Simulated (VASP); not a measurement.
A run of VASP 6.6.1 is set up as follows.

Contents of INCAR:

```
SYSTEM = Si
PREC = Accurate
ENCUT = 400
EDIFF = 1E-6
ISMEAR = 0
SIGMA = 0.05
LREAL = .FALSE.
LASPH = .TRUE.
NELM = 120
ALGO = Normal
ISIF = 2
LWAVE = .FALSE.
LCHARG = .FALSE.
GGA = PE
NBANDS = 48
GGA_COMPAT = .FALSE.
```

Contents of KPOINTS:

```
Automatic mesh
0
G
  2 2 2
  0 0 0
```

The input POSCAR:

```
Si
1.0
    0.0000000000      5.4300000000      5.4300000000
    5.4300000000      0.0000000000      5.4300000000
    5.4300000000      5.4300000000      0.0000000000
Si
17
Direct
    0.0244411602     -0.0077380295     -0.0081402394
    0.1347150092      0.1228431860      0.1223109576
   -0.0044831492      0.0181883057      0.4935059853
    0.1349005525      0.1230351750      0.6205716390
   -0.0044588398      0.4940151934      0.0176325046
    0.1349761510      0.6209800184      0.1225297422
   -0.0043023020      0.4942109576      0.4937286372
    0.0496623389      0.6508778085      0.6503361878
    0.5070682320      0.0016930939      0.0010748619
    0.6518087477      0.1164883057      0.1160866483
    0.5073243094      0.0020138122      0.4906139963
    0.6211081952      0.1660070902      0.6063369245
    0.5074110497      0.4910023941      0.0014662983
    0.6211625230      0.6069065378      0.1651043278
    0.4308882136      0.5245088398      0.5236322284
    0.6214960405      0.6082067219      0.6079151934
    0.6358600368      0.7893158379      0.7885226519
```

Potentials or basis: VASP PAW PBE potentials, release 64 (Si).

The run is started by

```bash
$ cat potpaw_PBE.64/Si/POTCAR > POTCAR
$ mpirun -np 1 vasp_std > vasp.out
```

(1) What does it give for the pressure?

(2) What does it give for the band gap on the k mesh?

Results:

(1) 4.4 GPa.

(2) zero (bands 34 and 35 overlap by 0.09 eV).

Caveat: the k points lie up to 0.50 Å⁻¹ apart.

The PBE single point behind this (17 atoms in its input) needed 77 s (wall time) on one MPI rank of Intel Xeon 8481C. The host was shared with other jobs.
